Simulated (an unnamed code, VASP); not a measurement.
**LuSi2Ge3: VASP beside the unnamed code**

```
Lu Si Ge
1.0
     5.58319    0.00000    0.00000
    -2.79160    4.83519    0.00000
     0.00000    0.00000    7.46270
Lu Si Ge
1 2 3
Direct
  0.00000 0.00000 0.00000
  0.00000 0.00000 0.64556
  0.00000 0.00000 0.35444
  0.50000 0.00000 0.00000
  0.00000 0.50000 0.00000
  0.50000 0.50000 0.00000
```

Alike in both runs: task relaxation of cell and atoms; functional PBE; k mesh 6 × 6 × 4; occupations gaussian, width 0.1 eV; no spin polarisation.

```csv
,VASP,unnamed code
version,VASP 6.6.1,unnamed code
potentials or method,"VASP PAW PBE potentials, release 64 (Lu, Si, Ge_d)","scalar-relativistic, plane waves, PAW"
plane-wave cutoff (eV),600,420
valence electrons in the cell,75,75
```

```tsv
	VASP	unnamed code	unnamed code less VASP
gap on the k mesh at the Fermi level, each at its own relaxed structure (eV)	none	none	-
relaxed volume (Å³/atom)	33.88	33.78	-0.104
relaxed length of the cell vector where the two differ most in proportion (Å)	5.581	5.574	-0.0068
```

A gap of «none» marks a metal or a gap that the smearing closes.

Neither program's run includes spin-orbit coupling.

Time and hardware:

|  | VASP | unnamed code |
| --- | --- | --- |
| wall time | not given | 48 s |
| run on | 1 core | 1 thread |
| processor | AMD EPYC 7R43 (Zen 3) | Arm Neoverse V2 |
| launch command | `mpirun -np 1 vasp_std > vasp.out` | `dft run input.yaml --threads 1 --pin off --max-ram 2560MiB --backend cpu --events-out ev --progress --plain --runs-dir out` |

Each time is that of a single run on a shared host, so it is rough. The unnamed code's time covers its whole relaxation, of 4 steps. The unnamed code was a development build. These times show the scale of the cost.
